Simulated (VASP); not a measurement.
Crystal: WS2.

```
W S
1.0
     3.18000    0.00000    0.00000
    -1.59000    2.75396    0.00000
     0.00000    0.00000   12.50000
W S
2 4
Direct
  0.33333 0.66667 0.25000
  0.66667 0.33333 0.75000
  0.33333 0.66667 0.62000
  0.66667 0.33333 0.12000
  0.33333 0.66667 0.88000
  0.66667 0.33333 0.38000
```

| Quantity | Value |
| --- | --- |
| Program | VASP 6.6.1 |
| Task | relaxation of cell and atoms |
| Functional | PBE |
| Dispersion | D3(BJ) |
| Potentials or basis | VASP PAW PBE potentials, release 64 (W_sv, S) |
| Cutoff | 500 eV |
| k mesh | 6 × 6 × 2 |
| Occupations | gaussian, width 0.1 eV |
| Spin | no spin polarisation |

At the start: pressure -7.5 GPa; volume 18.24 Å³/atom.

Question: Where does the relaxation end?

Answer: Over 8 steps the energy falls by 25.2 meV/atom and the volume is 17.55 Å³/atom (-3.8 %); space group P6_3/mmc (No. 194, to 0.1 Å) before and after.

The path:
```tsv
step	energy change (eV)	largest force (eV/Å)	pressure (GPa)	volume (Å³)
1	0.0000	1.0438	-7.54	109.47
2	0.6516	2.9190	23.16	96.40
3	-0.1488	0.0549	-0.21	105.26
4	-0.1491	0.0095	0.13	105.10
5	-0.1491	0.0140	0.31	105.01
6	-0.1508	0.0550	0.05	105.23
7	-0.1508	0.0558	0.04	105.23
8	-0.1510	0.0013	-0.32	105.31
```

Final structure:
```cif
data_structure
_symmetry_space_group_name_H-M 'P 1'
_symmetry_Int_Tables_number 1
_cell_length_a 3.1556
_cell_length_b 3.1556
_cell_length_c 12.2111
_cell_angle_alpha 90.000
_cell_angle_beta 90.000
_cell_angle_gamma 120.000
_cell_volume 105.31
loop_
_atom_site_label
_atom_site_type_symbol
_atom_site_fract_x
_atom_site_fract_y
_atom_site_fract_z
_atom_site_occupancy
W1 W 0.33333 0.66667 0.25000 1
W2 W 0.66667 0.33333 0.75000 1
S1 S 0.33333 0.66667 0.62100 1
S2 S 0.66667 0.33333 0.12100 1
S3 S 0.33333 0.66667 0.87900 1
S4 S 0.66667 0.33333 0.37900 1
```

Cost: the PBE+D3(BJ) cell relaxation behind this (6 atoms in its input) took 4.1 min of wall time on one MPI rank of Intel Xeon (Emerald Rapids). Launch command: `mpirun -np 1 vasp_std > vasp.out`. The host was shared with other jobs, which can slow a run.
